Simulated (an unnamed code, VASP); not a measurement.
**NaI: VASP beside the unnamed code**

File INCAR:

```
ALGO = Normal
EDIFF = 1E-6
ENCUT = 500
GGA = PE
GGA_COMPAT = False
ISIF = 2
ISMEAR = 0
LASPH = True
LCHARG = False
LREAL = False
LWAVE = False
NBANDS = 14
NELM = 120
PREC = Accurate
SIGMA = 0.05
```

Contents of KPOINTS:

```
k-points
0
Gamma
  6 6 6
```

Contents of POSCAR:

```
NaI
1.0
    0.0000000000      3.2364000000      3.2364000000
    3.6004950000      0.0000000000      3.2364000000
    3.6004950000      3.2364000000      0.0000000000
Na I
1 1
Direct
    0.0000000000      0.0000000000      0.0000000000
    0.5000000000      0.5000000000      0.5000000000
```

Input for the unnamed code:

```yaml
crystal:
  lattice:
    - [0.0, 3.2364, 3.2364]
    - [3.600495, 0.0, 3.2364]
    - [3.600495, 3.2364, 0.0]
  atoms:
    - { symbol: Na, position: [0.0, 0.0, 0.0] }
    - { symbol: I, position: [0.5, 0.5, 0.5] }
basis:
  ecutwfc: 420
kpoints:
  mp_grid: { grid: [6, 6, 6] }
hamiltonian:
  xc: pbe
scf:
  occupations: { method: gaussian, width: 0.05 }
output:
  forces: true
  stress: true
  eigenvalues: true
```

Change from the starting cell: strain +0.1125 x Voigt [1, 0, 0, 0, 0, 0], atoms carried along.

Alike in both runs: task single point; functional PBE; k mesh 6 × 6 × 6; occupations gaussian, width 0.05 eV; no spin polarisation.

|  | VASP | unnamed code |
| --- | --- | --- |
| version | VASP 6.6.1 | unnamed code |
| potentials or method | VASP PAW PBE potentials, release 64 (Na_pv, I) | scalar-relativistic, plane waves, PAW |
| plane-wave cutoff (eV) | 500 | 420 |
| valence electrons in the cell | 14 | 26 |

```csv
,VASP,unnamed code,unnamed code less VASP
gap on the k mesh at the Fermi level (eV),3.37,3.37,+0.002
least direct gap on the mesh (eV),3.37,3.37,+0.002
pressure (GPa),-0.7,-0.7,0.00
"traceless stress, the component that is largest in VASP (GPa)",-0.74,-0.73,+0.005
```

The functional is the same, so the differences come from potentials, cutoffs and numerics. VASP's potentials hold 14 valence electrons a cell and the unnamed code's 26, so a difference there can come from the potentials and not from the codes.

Spin-orbit coupling is off throughout.

How long it took:

|  | VASP | unnamed code |
| --- | --- | --- |
| wall time | not given | 2.4 s |
| run on | 1 core | 1 thread |
| processor | Intel Xeon 8259CL | Arm Neoverse V2 |
| launch command | `mpirun -np 1 vasp_std > vasp.out` | `dft run input.yaml --threads 1 --pin off --max-ram 2560MiB --backend cpu --events-out ev --progress --plain --runs-dir out` |

Each run was timed once on a host shared with other jobs, which can slow it. A time includes anything else that the run computed. The unnamed code was a development build. These times show the scale of the cost.
